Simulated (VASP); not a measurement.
# MnGa3 (Fm-3m) in VASP: notebook

The runs below take MnGa3 through single point, with PBEsol.

Everything below comes from runs of VASP 6.6.1. Logs are shortened: lines on timing, memory, paths and dates and some standing lists are left out, and cuts for length are marked.

**1. The cell of the first run**

Symmetry: Fm-3m, No. 225, cubic system. The conventional cell has a = 6.354 Å, b = 6.354 Å, c = 6.354 Å, α = 90.00°, β = 90.00°, γ = 90.00°. Ga (site symmetry -43m) has 10 Ga at 2.75 to 3.18 Å and 4 Mn at 2.75 Å within 3.6 Å. Ga (site symmetry m-3m) has 8 Ga at 2.75 Å and 6 Mn at 3.18 Å within 3.6 Å. Mn (site symmetry m-3m) has 14 Ga at 2.75 to 3.18 Å within 3.6 Å.

**2. Single point, PBEsol**

Input file INCAR:

```
SYSTEM = MnGa3
PREC = Accurate
ENCUT = 520
EDIFF = 1E-6
ISMEAR = 0
SIGMA = 0.1
LREAL = .False.
LASPH = .True.
NELM = 60
ALGO = Fast
ISIF = 2
LWAVE = .False.
LCHARG = .True.
GGA = PS
LELF = .True.
LVHAR = .True.
NBANDS = 34
```

Input file KPOINTS:

```
Automatic mesh
0
Gamma
  12 12 12
  0 0 0
```

Input file POSCAR:

```
MnGa3
1.0
    0.0000000000      3.1769426435      3.1769426435
    3.1769426435      0.0000000000      3.1769426435
    3.1769426435      3.1769426435      0.0000000000
Ga Mn
3 1
Direct
    0.2500000000      0.2500000000      0.2500000000
    0.7500000000      0.7500000000      0.7500000000
    0.5000000000      0.5000000000      0.5000000000
    0.0000000000      0.0000000000      0.0000000000
```

Potentials or basis: VASP PAW PBE potentials, release 64 (Ga_d, Mn_pv).

Started as:

```
> cat potpaw_PBE.64/Ga_d/POTCAR potpaw_PBE.64/Mn_pv/POTCAR > POTCAR
> mpirun -np 1 vasp_std > vasp.out
```

OUTCAR:

```text
SYSTEM = MnGa3
   PREC = Accurate
   ENCUT = 520
   EDIFF = 1E-6
   ISMEAR = 0
   LREAL = .False.
   LASPH = .True.
   NELM = 60
   ISIF = 2
   GGA = PS

 ion  position               nearest neighbor table
   1  0.250  0.250  0.250-   4 2.75   3 2.75   4 2.75   3 2.75   4 2.75   4 2.75   3 2.75   3 2.75

   2  0.750  0.750  0.750-   3 2.75   4 2.75   3 2.75   3 2.75   4 2.75   3 2.75   4 2.75   4 2.75

   3  0.500  0.500  0.500-   1 2.75   2 2.75   1 2.75   1 2.75   2 2.75   1 2.75   2 2.75   2 2.75

   4  0.000  0.000  0.000-   2 2.75   1 2.75   2 2.75   1 2.75   2 2.75   2 2.75   1 2.75   1 2.75

  LATTYP: Found a face centered cubic cell.
 ALAT       =     6.3538852870

  Lattice vectors:

 A1 = (   0.0000000000,   3.1769426435,   3.1769426435)
 A2 = (   3.1769426435,   0.0000000000,   3.1769426435)
 A3 = (   3.1769426435,   3.1769426435,   0.0000000000)

Analysis of symmetry for initial positions (statically):
=====================================================================
 Subroutine PRICEL returns:
 Original cell was already a primitive cell.

 Routine SETGRP: Setting up the symmetry group for a
 face centered cubic supercell.

 Subroutine GETGRP returns: Found 48 space group operations
 (whereof 48 operations were pure point group operations)
 out of a pool of 48 trial point group operations.

The static configuration has the point symmetry O_h .

Analysis of symmetry for dynamics (positions and initial velocities):
=====================================================================
 Subroutine PRICEL returns:
 Original cell was already a primitive cell.

 Routine SETGRP: Setting up the symmetry group for a
 face centered cubic supercell.

 Subroutine GETGRP returns: Found 48 space group operations
 (whereof 48 operations were pure point group operations)
 out of a pool of 48 trial point group operations.

The dynamic configuration has the point symmetry O_h .

 Subroutine INISYM returns: Found 48 space group operations
 (whereof 48 operations are pure point group operations),
 and found     1 'primitive' translations

----------------------------------------------------------------------------------------

                                     Primitive cell

  volume of cell :      64.1295

  direct lattice vectors                    reciprocal lattice vectors
     0.000000000  3.176942643  3.176942643    -0.157384019  0.157384019  0.157384019
     3.176942643  0.000000000  3.176942643     0.157384019 -0.157384019  0.157384019
     3.176942643  3.176942643  0.000000000     0.157384019  0.157384019 -0.157384019

  length of vectors
     4.492875373  4.492875373  4.492875373     0.272597116  0.272597116  0.272597116

  position of ions in fractional coordinates (direct lattice)
     0.250000000  0.250000000  0.250000000
     0.750000000  0.750000000  0.750000000
     0.500000000  0.500000000  0.500000000
     0.000000000  0.000000000  0.000000000

  ion indices of the primitive-cell ions
   primitive index   ion index
                 1           1
                 2           2
                 3           3
                 4           4

----------------------------------------------------------------------------------------

 KPOINTS: Automatic mesh

Automatic generation of k-mesh.
 Grid dimensions read from file:
 generate k-points for:   12   12   12

 Generating k-lattice:

  Cartesian coordinates                     Fractional coordinates (reciprocal lattice)
    -0.013115335  0.013115335  0.013115335     0.083333333  0.000000000  0.000000000
     0.013115335 -0.013115335  0.013115335     0.000000000  0.083333333  0.000000000
     0.013115335  0.013115335 -0.013115335     0.000000000  0.000000000  0.083333333

  Length of vectors
     0.022716426  0.022716426  0.022716426

  Shift w.r.t. Gamma in fractional coordinates (k-lattice)
     0.000000000  0.000000000  0.000000000

 Subroutine IBZKPT returns following result:
 ===========================================

 Found     72 irreducible k-points:

 Following reciprocal coordinates:
            Coordinates               Weight
  0.000000  0.000000  0.000000      1.000000
  0.083333  0.000000  0.000000      8.000000
  0.166667  0.000000  0.000000      8.000000
  0.250000  0.000000  0.000000      8.000000
  0.333333  0.000000  0.000000      8.000000
  0.416667  0.000000  0.000000      8.000000
[... 16 lines left out ...]
  0.500000  0.166667  0.000000     24.000000
 -0.416667  0.166667  0.000000     24.000000
 [... further k-points ...]
   k-points           NKPTS =     72   k-points in BZ     NKDIM =     72   number of bands    NBANDS=     34
   number of dos      NEDOS =    301   number of ions     NIONS =      4
   total plane-waves  NPLWV =  46656
   dimension x,y,z NGX =    36 NGY =   36 NGZ =   36
   dimension x,y,z NGXF=    72 NGYF=   72 NGZF=   72
   ions per type =               3   1
   NGX,Y,Z   is equivalent  to a cutoff of  13.32, 13.32, 13.32 a.u.
   NGXF,Y,Z  is equivalent  to a cutoff of  26.64, 26.64, 26.64 a.u.
 SYSTEM =  MnGa3
   PREC   = accura    normal or accurate (medium, high low for compatibility)
   ISTART =      0    job   : 0-new  1-cont  2-samecut
   ICHARG =      2    charge: 1-file 2-atom 10-const
   ISPIN  =      1    spin polarized calculation?
   LNONCOLLINEAR =      F non collinear calculations
   LSORBIT =      F    spin-orbit coupling
   LASPH  =      T    aspherical Exc in radial PAW
   ENCUT  =  520.0 eV  38.22 Ry    6.18 a.u.   8.35  8.35  8.35*2*pi/ulx,y,z
   NELM   =     60;   NELMIN=  2; NELMDL= -5     # of ELM steps
   EDIFF  = 0.1E-05   stopping-criterion for ELM
   LREAL  =      F    real-space projection
   EDIFFG = 0.1E-04   stopping-criterion for IOM
   NSW    =      0    number of steps for IOM
   IBRION =     -1    ionic relax: 0-MD 1-quasi-New 2-CG
   NFREE  =      0    steps in history (QN), initial steepest desc. (CG)
   ISIF   =      2    stress and relaxation
   ISYM   =      2    0-nonsym 1-usesym 2-fastsym
   POTIM  = 0.5000    time-step for ionic-motion
   TEBEG  =    0.0;   TEEND  =   0.0 temperature during run
   PSTRESS=    0.0 pullay stress
   NELECT =      52.0000    total number of electrons
   NUPDOWN=      -1.0000    fix difference up-down
   EMIN   =  10.00;   EMAX   =-10.00  energy-range for DOS
   EFERMI =   0.00;   METHOD = LEGACY
   ISMEAR =     0;   SIGMA  =   0.10  broadening in eV -4-tet -1-fermi 0-gaus
   EFERMI_NEDOS =   21; number of points for ismear=-14 and -15
   IALGO  =     68    algorithm
   IMIX   =      4    mixing-type and parameters
     AMIX     =   0.40;   BMIX     =  1.00
     AMIX_MAG =   1.60;   BMIX_MAG =  1.00
  volume/ion in A,a.u.               =      16.03       108.19
  Fermi-wavevector in a.u.,A,eV,Ry     =   1.526593  2.884842 31.708186  2.330486
  Thomas-Fermi vector in A             =   2.634605
   LORBIT       =      0    0 simple, 1 ext, 2 COOP (PROOUT), +10 PAW based schemes
   GGA     = PS    functional components
   LHFCALC =     F    Hartree Fock is set to
   AEXX    =    0.0000 exact exchange contribution
   IVDW    =     0    specifies the selected vdW correction
   LEPSILON=     F    determine dielectric tensor
   LRPA    =     F    only Hartree local field effects (RPA)
 non-spin polarized calculation
 RMM-DIIS sequential band-by-band and
 Gauss-broadening in eV      SIGMA  =   0.10
  energy-cutoff  :      520.00
  volume of cell :       64.13
 maximum number of plane-waves:      1759
 NGX is ok and might be reduce to    36

 number of electron      52.0000016 magnetization

 Free energy of the ion-electron system (eV)
  ---------------------------------------------------
  ext. energy  EPLUGINS =         0.00000000
  ---------------------------------------------------
  free energy    TOTEN  =       -18.01554231 eV

  energy without entropy =      -17.99181559  energy(sigma->0) =      -18.00367895

 E-fermi :   6.6972     XC(G=0): -11.9623

 val. band max:        6.6812714823   @ k =   0.3333   0.2500   0.0000
 cond. band min:       6.7083927916   @ k =  -0.1667   0.2500   0.0833
 fundamental gap:      0.0271213092
 Fermi energy:         6.6971532616

 k-point     1 :       0.0000    0.0000    0.0000
  band No.  band energies     occupation
      1     -40.5673      2.00000
      2     -40.5673      2.00000
      3     -40.5673      2.00000
      4      -8.3963      2.00000
      5      -8.3963      2.00000
      6      -8.3832      2.00000
[... 26 lines left out ...]
     33      10.4691      0.00000
     34      10.4691      0.00000

 k-point     2 :       0.0833    0.0000    0.0000
  band No.  band energies     occupation
      1     -40.5673      2.00000
      2     -40.5673      2.00000
      3     -40.5673      2.00000
      4      -8.3923      2.00000
      5      -8.3923      2.00000
      6      -8.3857      2.00000
[... 26 lines left out ...]
     33      10.5147      0.00000
     34      10.6795      0.00000

 k-point     3 :       0.1667    0.0000    0.0000
  band No.  band energies     occupation
      1     -40.5674      2.00000
      2     -40.5673      2.00000
      3     -40.5673      2.00000
      4      -8.3919      2.00000
      5      -8.3919      2.00000
      6      -8.3911      2.00000
[... 26 lines left out ...]
     33      10.8225      0.00000
     34      10.8246      0.00000

 k-point     4 :       0.2500    0.0000    0.0000
  band No.  band energies     occupation
      1     -40.5676      2.00000
      2     -40.5673      2.00000
      3     -40.5673      2.00000
      4      -8.3999      2.00000
      5      -8.3999      2.00000
      6      -8.3951      2.00000
[... 26 lines left out ...]
     33      11.4711      0.00000
     34      11.4712      0.00000

 k-point     5 :       0.3333    0.0000    0.0000
  band No.  band energies     occupation
      1     -40.5678      2.00000
      2     -40.5673      2.00000
      3     -40.5673      2.00000
      4      -8.4075      2.00000
      5      -8.4075      2.00000
      6      -8.3949      2.00000
[... 621 lines left out ...]
 k-point    22 :       0.4167    0.1667    0.0000
  band No.  band energies     occupation
      1     -40.5678      2.00000
      2     -40.5674      2.00000
      3     -40.5674      2.00000
      4      -8.4149      2.00000
      5      -8.4113      2.00000
      6      -8.3952      2.00000
[... 26 lines left out ...]
     33      13.5978      0.00000
     34      14.5818      0.00000

 k-point    23 :       0.5000    0.1667    0.0000
  band No.  band energies     occupation
      1     -40.5679      2.00000
      2     -40.5675      2.00000
      3     -40.5674      2.00000
      4      -8.4169      2.00000
      5      -8.4137      2.00000
      6      -8.3956      2.00000
[... 26 lines left out ...]
     33      13.7496      0.00000
     34      14.5616      0.00000

 k-point    24 :      -0.4167    0.1667    0.0000
  band No.  band energies     occupation
      1     -40.5679      2.00000
      2     -40.5675      2.00000
      3     -40.5674      2.00000
      4      -8.4158      2.00000
      5      -8.4154      2.00000
      6      -8.3954      2.00000
[... 26 lines left out ...]
     33      12.4743      0.00000
     34      13.1103      0.00000

 [... further k-points ...]

------------------------ aborting loop because EDIFF is reached ----------------------------------------

  FORCE on cell =-STRESS in cart. coord.  units (eV):
  Direction    XX          YY          ZZ          XY          YZ          ZX
  --------------------------------------------------------------------------------------
  -------------------------------------------------------------------------------------
  Total       -3.9374941     -3.9374941     -3.9374941     -0.0000000      0.0000000     -0.0000000
  in kB      -98.3721985    -98.3721985    -98.3721985     -0.0000000      0.0000000     -0.0000000
  external PRESSURE =     -98.3721985 kB  Pullay stress =       0.0000000 kB

 VOLUME and BASIS-vectors are now :
 -----------------------------------------------------------------------------
  energy-cutoff  :      520.00
  volume of cell :       64.13
      direct lattice vectors                 reciprocal lattice vectors
     0.000000000  3.176942643  3.176942643    -0.157384019  0.157384019  0.157384019
     3.176942643  0.000000000  3.176942643     0.157384019 -0.157384019  0.157384019
     3.176942643  3.176942643  0.000000000     0.157384019  0.157384019 -0.157384019

 POSITION                                       TOTAL-FORCE (eV/Angst)
 -----------------------------------------------------------------------------------
      1.58847      1.58847      1.58847        -0.000000     -0.000000     -0.000000
      4.76541      4.76541      4.76541         0.000000      0.000000      0.000000
      3.17694      3.17694      3.17694         0.000000      0.000000     -0.000000
      0.00000      0.00000      0.00000         0.000000      0.000000     -0.000000
 -----------------------------------------------------------------------------------
    total drift:                                0.000000      0.000000      0.000000

  FREE ENERGIE OF THE ION-ELECTRON SYSTEM (eV)
  ---------------------------------------------------
  free  energy   TOTEN  =       -18.0155423067 eV

  energy  without entropy=      -17.9918155893  energy(sigma->0) =      -18.00367895
```

Wall time 6 min (1 thread of Oxide Virtual Turin-like, shared host); peak memory 0.26 GiB.

What came out:

| Quantity | Value |
| --- | --- |
| Free energy | -18.0155 eV |
| Pressure | -9.8 GPa |
| Band gap on the k mesh | zero (bands 26 and 27 overlap by 0.87 eV) |

Levels at points of the mesh, in eV from the Fermi level:
| k point | band 23 | band 24 | band 25 | band 26 | band 27 | band 28 | band 29 | band 30 |
| --- | --- | --- | --- | --- | --- | --- | --- | --- |
| (0.00, 0.00, 0.00) | -1.48 | -0.48 | -0.48 | 0.58 | 0.73 | 0.73 | 0.73 | 2.92 |
| (0.50, 0.00, 0.00) | -1.92 | -0.92 | -0.42 | -0.42 | 0.34 | 0.34 | 1.82 | 1.82 |
| (0.50, 0.50, 0.00) | -3.50 | -1.43 | -0.44 | -0.44 | -0.28 | 0.51 | 1.25 | 7.03 |

Caveat: the cell stands under tension; the PAW data sets were made with another functional, which shifts forces and pressure a little; the run has no spin polarisation.

**3. Single point, PBEsol, collinear spin, ferromagnetic start**

This run uses another cell than the first one, of 15.62 Å³/atom.

Input file INCAR:

```
  ALGO = Normal
  EDIFF = 1E-6
  ENCUT = 520
  GGA = PS
  ISIF = 2
  ISMEAR = 0
  ISPIN = 2
  LASPH = True
  LCHARG = False
  LMAXMIX = 4
  LORBIT = 11
  LREAL = False
  LWAVE = False
  MAGMOM = 0 0 0 3.19
  NBANDS = 38
  NELM = 150
  PREC = Accurate
  SIGMA = 0.1
```

Input file KPOINTS:

```
k-points
0
Gamma
  6 6 6
```

Input file POSCAR:

```
MnGa3
1.0
    0.0000000000      3.1491400868      3.1491400868
    3.1491400868      0.0000000000      3.1491400868
    3.1491400868      3.1491400868      0.0000000000
Ga Mn
3 1
Direct
    0.2500000000      0.2500000000      0.2500000000
    0.7500000000      0.7500000000      0.7500000000
    0.5000000000      0.5000000000      0.5000000000
    0.0000000000      0.0000000000      0.0000000000
```

Potentials or basis: VASP PAW PBE potentials, release 64 (Ga_d, Mn_pv).

Started as:

```
> cat potpaw_PBE.64/Ga_d/POTCAR potpaw_PBE.64/Mn_pv/POTCAR > POTCAR
> mpirun -np 1 vasp_std > vasp.out
```

It took 2 min on 1 thread of Oxide Virtual Turin-like, shared host; peak memory 0.23 GiB.

It converged, with:

* Free energy: -18.8651 eV
* Pressure: 0.2 GPa
* Net moment: 3.12 μB per cell
* Site moments: Ga -0.05, -0.03 (each value once); Mn +3.16 μB
* Valence electrons inside the program's atomic spheres: Ga 11.66, 11.63 (each value once); Mn 11.57

Levels at points of the mesh, in eV from the Fermi level:
Spin up:
| k point | band 24 | band 25 | band 26 | band 27 | band 28 | band 29 | band 30 | band 31 | band 32 | band 33 |
| --- | --- | --- | --- | --- | --- | --- | --- | --- | --- | --- |
| (0.00, 0.00, 0.00) | -2.53 | -1.65 | 0.38 | 0.40 | 0.40 | 0.40 | 1.86 | 1.86 | 1.86 | 3.21 |
| (0.50, 0.00, 0.00) | -2.41 | -2.41 | -2.12 | -0.17 | -0.17 | 0.53 | 0.53 | 1.52 | 6.28 | 7.10 |
| (0.50, 0.50, 0.00) | -2.51 | -2.41 | -2.36 | -2.36 | -1.19 | -0.46 | 6.76 | 6.76 | 7.43 | 7.47 |
Spin down:
| k point | band 22 | band 23 | band 24 | band 25 | band 26 | band 27 |
| --- | --- | --- | --- | --- | --- | --- |
| (0.00, 0.00, 0.00) | -2.14 | -1.74 | 0.26 | 0.26 | 0.38 | 0.38 |
| (0.50, 0.00, 0.00) | -2.62 | -2.18 | -0.72 | -0.02 | -0.02 | 0.21 |
| (0.50, 0.50, 0.00) | -3.96 | -3.96 | -1.55 | 0.12 | 0.12 | 0.57 |

Caveat: the PAW data sets were made with another functional, which shifts forces and pressure a little.

[end of part 1 of 2]

The gap in the log of VASP goes by the Fermi energy; the results here count the filled bands.